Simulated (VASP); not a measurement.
H2Cl, 3 atoms in the cell. Symmetry: Fm-3m, No. 225, cubic system. Conventional cell: a = 4.747 Å, b = 4.747 Å, c = 4.747 Å, α = 90.00°, β = 90.00°, γ = 90.00°. Within 2.7 Å of H (site symmetry -43m) lie 4 Cl at 2.06 Å and 6 H at 2.37 Å. Cl (site symmetry m-3m) has 8 H at 2.06 Å within 2.7 Å. 

```yaml
Program: VASP 6.6.1
Task: single point
Functional: PBE
Potentials_or_basis: VASP PAW PBE potentials, release 64 (H, Cl)
Cutoff: 500 eV
k_mesh: 10 × 10 × 10
Occupations: fermi-dirac, width 0.1 eV
Spin: no spin polarisation
Dipole_correction: no
Further_INCAR_settings: ALGO = Normal; EDIFF = 1e-06; NBANDS = 12
```

Potentials or basis: VASP PAW PBE potentials, release 64 (H, Cl).

Command:

```sh
$ cat potpaw_PBE.64/H/POTCAR potpaw_PBE.64/Cl/POTCAR > POTCAR
$ mpirun -np 1 vasp_std > vasp.out
```

Hardware: 1 thread of Intel(R) Xeon(R) Processor (Emerald Rapids), with other jobs on the host.

Estimate the wall time of this run.

Run time: 6.6 s on 1 thread of Intel(R) Xeon(R) Processor (Emerald Rapids) (shared host), peak memory 0.14 GiB. Counts: scf iterations 11, k points 47.
